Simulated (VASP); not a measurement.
A run of VASP 6.6.1:

INCAR

```
PREC = Accurate
ENCUT = 400
EDIFF = 1E-8
ISMEAR = -1
SIGMA = 0.08
LREAL = False
LASPH = True
NELM = 120
ALGO = Normal
ISIF = 2
LWAVE = False
LCHARG = False
GGA = PE
LEFG = True
NBANDS = 15
GGA_COMPAT = False
```

KPOINTS

```
regular mesh
0
Gamma
  10 10 10
```

POSCAR

```
SbAu
1.0
    0.0000000000      3.1108764887      3.1108764887
    3.1108764887      0.0000000000      3.1108764887
    3.1108764887      3.1108764887      0.0000000000
Au Sb
1 1
Direct
    0.0000000000      0.0000000000      0.0000000000
    0.2500000000      0.2500000000      0.2500000000
```

Potentials or basis: VASP PAW PBE potentials, release 64 (Au, Sb).

Command:

```bash
$ cat potpaw_PBE.64/Au/POTCAR potpaw_PBE.64/Sb/POTCAR > POTCAR
$ mpirun -np 1 vasp_std > vasp.out
```

Hardware: 1 thread of Intel Xeon 8481C (shared host).

**Question.** How long does it take, and how much memory?

**Answer.** Wall time 44 s on 1 thread of Intel Xeon 8481C (shared host), peak memory 0.18 GiB. Counts: scf iterations 16, k points 47.
